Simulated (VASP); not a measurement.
Set up this calculation in VASP 6.6.1, as the native input.

```
Task                   : single point
Functional             : BLYP
Potentials or basis    : VASP PAW PBE potentials, release 64 (Cd, W_sv, O)
Cutoff                 : 520 eV
k mesh                 : 4 × 4 × 4
Occupations            : gaussian, width 0.02 eV
Spin                   : no spin polarisation
Dipole correction      : no
Further INCAR settings : ALGO = Normal; EDIFF = 1e-06; NBANDS = 62
```

The structure of CdWO4 lies in POSCAR:

```
CdWO4
1.0
    5.1230288688      0.0000000000      0.0182977611
    0.0000000000      6.0994939577      0.0000000000
   -0.1146629644      0.0000000000      5.1709269573
Cd W O
2 2 8
Direct
    0.5000000000      0.6931715559      0.2500000000
    0.5000000000      0.3068284441      0.7500000000
    0.0000000000      0.1755016670      0.2500000000
    0.0000000000      0.8244983330      0.7500000000
    0.1991420665      0.0973947772      0.9493537314
    0.8008579335      0.0973947772      0.5506462686
    0.8008579335      0.9026052228      0.0506462686
    0.1991420665      0.9026052228      0.4493537314
    0.2402733763      0.3624080481      0.3849962959
    0.7597266237      0.3624080481      0.1150037041
    0.7597266237      0.6375919519      0.6150037041
    0.2402733763      0.6375919519      0.8849962959
```

These files were run (other wordings do the same):

INCAR

```
SYSTEM = CdWO4
  PREC = Accurate
  ENCUT = 520
  EDIFF = 1E-6
  ISMEAR = 0
  SIGMA = 0.02
  LREAL = .FALSE.
  LASPH = .TRUE.
  NELM = 80
  ALGO = Normal
  ISIF = 2
  LWAVE = .FALSE.
  LCHARG = .TRUE.
  GGA = B5
  ALDAX = 1.0
  AGGAX = 1.0
  AGGAC = 1.0
  ALDAC = 0.0
  LELF = .TRUE.
  LVHAR = .TRUE.
  NBANDS = 62
```

KPOINTS

```
regular mesh
0
G
  4 4 4
  0 0 0
```

Potentials or basis: VASP PAW PBE potentials, release 64 (Cd, W_sv, O).

Run with:

```bash
$ cat potpaw_PBE.64/Cd/POTCAR potpaw_PBE.64/W_sv/POTCAR potpaw_PBE.64/O/POTCAR > POTCAR
$ mpirun -np 1 vasp_std > vasp.out
```

It gave:

The pressure is 2.3 GPa and the largest force is 0.433 eV/Å. The band gap on the k mesh is 2.90 eV (least direct gap 2.92 eV).

Caveat: the PAW data sets were made with another functional, which shifts forces and pressure a little; spin-orbit coupling is left out, which moves the levels of the heavy elements.

Wall time 5.3 min on 1 thread of Intel(R) Xeon(R) Platinum 8259CL CPU @ 2.50GHz (Skylake/Cascade Lake) (shared host), peak memory 0.41 GiB.
